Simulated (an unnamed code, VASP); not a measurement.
# V in VASP and in the unnamed code

```xyz
1
Lattice="-1.4634 1.4634 1.4634 1.4634 -1.4634 1.4634 1.4634 1.4634 -1.4634" Properties=species:S:1:pos:R:3 pbc="T T T"
V     0.0000    0.0000    0.0000
```

Alike in both runs: functional LDA; k mesh 20 × 20 × 20; occupations gaussian, width 0.1 eV; no spin polarisation.

The unnamed code relaxed the structure, and its values are those at the end. VASP's run is a single point on that final structure, the one shown.

|  | VASP | unnamed code |
| --- | --- | --- |
| version | VASP 6.6.1 | unnamed code |
| potentials or method | VASP PAW LDA potentials, release 64 (V_sv) | scalar-relativistic, plane waves, PAW |
| plane-wave cutoff (eV) | 500 | 420 |
| valence electrons in the cell | 13 | 13 |

```csv
,VASP,unnamed code,unnamed code less VASP
gap on the k mesh at the Fermi level (eV),none,none,-
pressure (GPa),0.3,0.0,-0.30
```

The unnamed code warns that its potentials were made for another functional, while VASP's fit it. LDA's correlation is that of Perdew and Zunger in VASP and of Perdew and Wang (1992) in the unnamed code. A gap of «none» marks a metal or a gap that the smearing closes.

Cost of the runs:

|  | VASP | unnamed code |
| --- | --- | --- |
| wall time | not given | 11 s |
| run on | 1 core | 2 threads |
| processor | Intel Xeon Platinum 8259CL (Skylake/Cascade Lake) | Intel Xeon at 2.6 GHz (Ice Lake) |
| launch command | `mpirun -np 1 vasp_std > vasp.out` | `dft run input.yaml --threads 2 --pin off --max-ram 6144MiB --backend cpu --events-out ev --progress --plain --runs-dir out` |

Each run was timed once on a shared host, so it is rough. The unnamed code's time covers its whole relaxation, of 4 steps. The unnamed code was a development build. These times show the scale of the cost.
